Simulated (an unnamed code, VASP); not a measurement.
Li3Sc in VASP and in the unnamed code

File INCAR:

```
SYSTEM = Li3Sc
PREC = Accurate
ENCUT = 600
EDIFF = 1E-6
ISMEAR = 0
SIGMA = 0.1
LREAL = .False.
LASPH = .True.
NELM = 100
ALGO = Fast
ISIF = 3
LWAVE = .False.
LCHARG = .False.
GGA = PE
IBRION = 2
NSW = 90
EDIFFG = -0.04
```

The input KPOINTS:

```
regular mesh
0
Gamma
  4 4 4
  0 0 0
```

Contents of POSCAR:

```
Li3Sc
1.0
    4.9058853900      0.0000000000      0.0000000000
    0.0000000000      4.9058853900      0.0000000000
    0.0000000000      0.0000000000      5.3481609200
Li Sc
6 2
Direct
    0.5000000000      0.0000000000      0.7072967400
    0.0000000000      0.5000000000      0.7927032600
    0.0000000000      0.5000000000      0.2072967400
    0.5000000000      0.0000000000      0.2927032600
    0.5000000000      0.5000000000      0.7500000000
    0.5000000000      0.5000000000      0.2500000000
    0.0000000000      0.0000000000      0.0000000000
    0.0000000000      0.0000000000      0.5000000000
```

Input for the unnamed code:

```yaml
crystal:
  lattice:
    - [4.90588539, 0.0, 0.0]
    - [0.0, 4.90588539, 0.0]
    - [0.0, 0.0, 5.34816092]
  atoms:
    - { symbol: Li, position: [0.5, 0.0, 0.70729674] }
    - { symbol: Li, position: [0.0, 0.5, 0.79270326] }
    - { symbol: Li, position: [0.0, 0.5, 0.20729674] }
    - { symbol: Li, position: [0.5, 0.0, 0.29270326] }
    - { symbol: Li, position: [0.5, 0.5, 0.75] }
    - { symbol: Li, position: [0.5, 0.5, 0.25] }
    - { symbol: Sc, position: [0.0, 0.0, 0.0] }
    - { symbol: Sc, position: [0.0, 0.0, 0.5] }
basis:
  ecutwfc: 420
kpoints:
  mp_grid: { grid: [4, 4, 4] }
hamiltonian:
  xc: pbe
scf:
  occupations: { method: gaussian, width: 0.1 }
  lower_state_search: "off"
output:
  forces: true
  stress: true
  eigenvalues: true
relax:
  adjacent_minimum: "off"
  f_tol: 0.04
  max_steps: 70
  cell: { stress_tol: 0.4 }
```

Alike in both runs: task relaxation of cell and atoms; functional PBE; k mesh 4 × 4 × 4; occupations gaussian, width 0.1 eV; no spin polarisation.

|  | VASP | unnamed code |
| --- | --- | --- |
| version | VASP 6.6.1 | unnamed code |
| potentials or method | VASP PAW PBE potentials, release 64 (Li_sv, Sc_sv) | scalar-relativistic, plane waves, PAW |
| plane-wave cutoff (eV) | 600 | 420 |
| valence electrons in the cell | 40 | 40 |

```tsv
	VASP	unnamed code	unnamed code less VASP
gap on the k mesh at the Fermi level, each at its own relaxed structure (eV)	none	none	-
relaxed volume (Å³/atom)	21.38	21.52	+0.137
relaxed length of the cell vector where the two differ most in proportion (Å)	5.885	5.902	+0.0169
```

A gap of «none» marks a metal or a gap that the smearing closes.

Noted on VASP's run: the cutoff is under 1.25 times that of the potentials, so the pressure is a little rough; the volume moved by over 15 %.

How long it took:

- unnamed code: 20 s of wall time on 1 thread of an Intel Xeon Platinum 8488C (Sapphire Rapids), started by `dft run input.yaml --threads 1 --pin off --max-ram 2560MiB --backend cpu --events-out ev --progress --plain --runs-dir out`.

Each run was timed once on a host shared with other jobs, which can slow it. The unnamed code's time covers its whole relaxation, of 6 steps. The unnamed code was a development build. These times show the scale of the cost.
